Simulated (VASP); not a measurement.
# Fe (Im-3m) in VASP: further runs, part 2 of 2

VASP 6.6.1. Earlier steps stand in the parts before.

## (4) Single point, r2SCAN

This run uses another cell than the first one, of 10.30 Å³/atom, 1.032 times its volume.

Input file POSCAR:

```
Fe
1.0
   -1.3704831148      1.3704831148      1.3704831148
    1.3704831148     -1.3704831148      1.3704831148
    1.3704831148      1.3704831148     -1.3704831148
Fe
1
Direct
    0.0000000000      0.0000000000      0.0000000000
```

Input file INCAR.step1:

```
PREC     = Accurate       # precision mode
ENCUT    = 520            # plane-wave cutoff, eV
ISMEAR   = -1             # smearing method
SIGMA    = 0.1            # smearing width, eV
LREAL    = F              # projectors in reciprocal space
LASPH    = T              # aspherical terms in the spheres
NELM     = 100            # most SCF steps
NBANDS   = 10             # bands
GGA      = PE             # functional
ALGO     = Normal         # electronic algorithm
EDIFF    = 1E-4           # SCF threshold, eV
LWAVE    = T              # write WAVECAR
LCHARG   = F              # write CHGCAR
```

Input file INCAR.step2:

```
PREC     = Accurate       # precision mode
ENCUT    = 520            # plane-wave cutoff, eV
EDIFF    = 1E-7           # SCF threshold, eV
ISMEAR   = -1             # smearing method
SIGMA    = 0.1            # smearing width, eV
LREAL    = F              # projectors in reciprocal space
LASPH    = T              # aspherical terms in the spheres
NELM     = 100            # most SCF steps
ALGO     = Normal         # electronic algorithm
ISIF     = 2              # what is computed and relaxed
LWAVE    = F              # write WAVECAR
LCHARG   = F              # write CHGCAR
METAGGA  = R2SCAN         # meta-GGA
LMIXTAU  = T            
NBANDS   = 10             # bands
ISTART   = 1
```

Input file KPOINTS:

```
regular mesh
0
Gamma
  17 17 17
```

Potentials or basis: VASP PAW PBE potentials, release 64 (Fe).

The run is started by

```sh
$ cat potpaw_PBE.64/Fe/POTCAR > POTCAR
$ cp INCAR.step1 INCAR
$ mpirun -np 1 vasp_std > vasp.out
$ cp INCAR.step2 INCAR
$ mpirun -np 1 vasp_std > vasp.out
```

OUTCAR:

```text
PREC = Accurate
   ENCUT = 520
   EDIFF = 1E-7
   ISMEAR = -1
   LREAL = F
   LASPH = T
   NELM = 100
   ISIF = 2
   METAGGA = R2SCAN
   ISTART = 1

 ion  position               nearest neighbor table
   1  0.000  0.000  0.000-

  LATTYP: Found a body centered cubic cell.
 ALAT       =     2.7409662296

  Lattice vectors:

 A1 = (  -1.3704831148,   1.3704831148,   1.3704831148)
 A2 = (   1.3704831148,  -1.3704831148,   1.3704831148)
 A3 = (   1.3704831148,   1.3704831148,  -1.3704831148)

Analysis of symmetry for initial positions (statically):
=====================================================================
 Subroutine PRICEL returns:
 Original cell was already a primitive cell.

 Routine SETGRP: Setting up the symmetry group for a
 body centered cubic supercell.

 Subroutine GETGRP returns: Found 48 space group operations
 (whereof 48 operations were pure point group operations)
 out of a pool of 48 trial point group operations.

The static configuration has the point symmetry O_h .

Analysis of symmetry for dynamics (positions and initial velocities):
=====================================================================
 Subroutine PRICEL returns:
 Original cell was already a primitive cell.

 Routine SETGRP: Setting up the symmetry group for a
 body centered cubic supercell.

 Subroutine GETGRP returns: Found 48 space group operations
 (whereof 48 operations were pure point group operations)
 out of a pool of 48 trial point group operations.

The dynamic configuration has the point symmetry O_h .

 Subroutine INISYM returns: Found 48 space group operations
 (whereof 48 operations are pure point group operations),
 and found     1 'primitive' translations

----------------------------------------------------------------------------------------
[... 107 lines left out ...]
   EFERMI_NEDOS =   21; number of points for ismear=-14 and -15
   IALGO  =     38    algorithm
   IMIX   =      4    mixing-type and parameters
     AMIX     =   0.40;   BMIX     =  1.00
     AMIX_MAG =   1.60;   BMIX_MAG =  1.00
  volume/ion in A,a.u.               =      10.30        69.48
  Fermi-wavevector in a.u.,A,eV,Ry     =   1.505028  2.844090 30.818668  2.265108
  Thomas-Fermi vector in A             =   2.615930
   LORBIT       =      0    0 simple, 1 ext, 2 COOP (PROOUT), +10 PAW based schemes
   METAGGA = R2SCAN    functional components
   LHFCALC =     F    Hartree Fock is set to
   AEXX    =    0.0000 exact exchange contribution
   IVDW    =     0    specifies the selected vdW correction
   LEPSILON=     F    determine dielectric tensor
   LRPA    =     F    only Hartree local field effects (RPA)
 non-spin polarized calculation
  energy-cutoff  :      520.00
  volume of cell :       10.30
 maximum number of plane-waves:       285
 NGX is ok and might be reduce to    18
   NGX =  9   NGY =  9   NGZ =  9

 number of electron       7.9999991 magnetization

 Free energy of the ion-electron system (eV)
  ---------------------------------------------------
  ext. energy  EPLUGINS =         0.00000000
  ---------------------------------------------------
  free energy    TOTEN  =       -13.34528502 eV

  energy without entropy =      -13.25075141  energy(sigma->0) =      -13.29801821

 E-fermi :   6.8303     XC(G=0): -14.9549

 val. band max:        6.8282658502   @ k =   0.3529   0.1176   0.0588
 cond. band min:       6.8355647128   @ k =   0.0000   0.0000   0.0000
 fundamental gap:      0.0072988626
 Fermi energy:         6.8303334354

 k-point     1 :       0.0000    0.0000    0.0000
  band No.  band energies     occupation
      1      -2.6925      2.00000
      2       4.8522      2.00000
      3       4.8522      2.00000
      4       4.8522      2.00000
      5       6.8356      0.97385
      6       6.8356      0.97384
      7      33.8797      0.00000
      8      33.8797      0.00000
      9      33.8797      0.00000
     10      39.8776      0.00000
[... 287 lines left out ...]
 k-point    24 :       0.1765    0.1765    0.0000
  band No.  band energies     occupation
      1       0.9227      2.00000
      2       4.0270      2.00000
      3       4.1492      2.00000
      4       6.3767      1.97879
      5       7.0392      0.22032
      6       7.4173      0.00563
      7      23.8891      0.00000
      8      25.2121      0.00000
      9      31.4478      0.00000
     10      34.9826      0.00000

 [... further k-points ...]
[... 5 lines left out ...]
  --------------------------------------------------------------------------------------
  -------------------------------------------------------------------------------------
  Total       -0.1773042     -0.1773042     -0.1773042      0.0000000      0.0000000      0.0000000
  in kB      -27.5898023    -27.5898023    -27.5898023      0.0000000      0.0000000      0.0000000
  external PRESSURE =     -27.5898023 kB  Pullay stress =       0.0000000 kB

 VOLUME and BASIS-vectors are now :
 -----------------------------------------------------------------------------
  energy-cutoff  :      520.00
  volume of cell :       10.30
      direct lattice vectors                 reciprocal lattice vectors
    -1.370483115  1.370483115  1.370483115     0.000000000  0.364834849  0.364834849
     1.370483115 -1.370483115  1.370483115     0.364834849  0.000000000  0.364834849
     1.370483115  1.370483115 -1.370483115     0.364834849  0.364834849  0.000000000

 POSITION                                       TOTAL-FORCE (eV/Angst)
 -----------------------------------------------------------------------------------
      0.00000      0.00000      0.00000         0.000000     -0.000000     -0.000000
 -----------------------------------------------------------------------------------
    total drift:                                0.000000     -0.000000      0.000000

  FREE ENERGIE OF THE ION-ELECTRON SYSTEM (eV)
  ---------------------------------------------------
  free  energy   TOTEN  =       -13.3452850161 eV

  energy  without entropy=      -13.2507514059  energy(sigma->0) =      -13.29801821
```

OUTCAR.step1:

```text
PREC = Accurate
   ENCUT = 520
   ISMEAR = -1
   LREAL = F
   LASPH = T
   NELM = 100
[... 526 lines left out ...]

 POSITION                                       TOTAL-FORCE (eV/Angst)
 -----------------------------------------------------------------------------------
      0.00000      0.00000      0.00000        -0.000000      0.000000     -0.000000
 -----------------------------------------------------------------------------------
    total drift:                                0.000000     -0.000000      0.000000

  FREE ENERGIE OF THE ION-ELECTRON SYSTEM (eV)
  ---------------------------------------------------
  free  energy   TOTEN  =        -7.8141238684 eV

  energy  without entropy=       -7.7100227504  energy(sigma->0) =       -7.76207331
```

Run time: 2.6 min. Hardware: 1 thread of AMD EPYC 7R13, shared host; peak memory 0.1 GiB.

Results:

```yaml
Free_energy: -13.3453 eV
Pressure: -2.8 GPa
Band_gap_on_the_k_mesh: zero (band 4 reaches 7.76 eV, above the bottom of band 5 at 5.65 eV)
```

Caveat: the PAW data sets were made with another functional, which shifts forces and pressure a little; the run has no spin polarisation. Spin polarisation is off, so any magnetic state and its effect on volume and gap are missing.
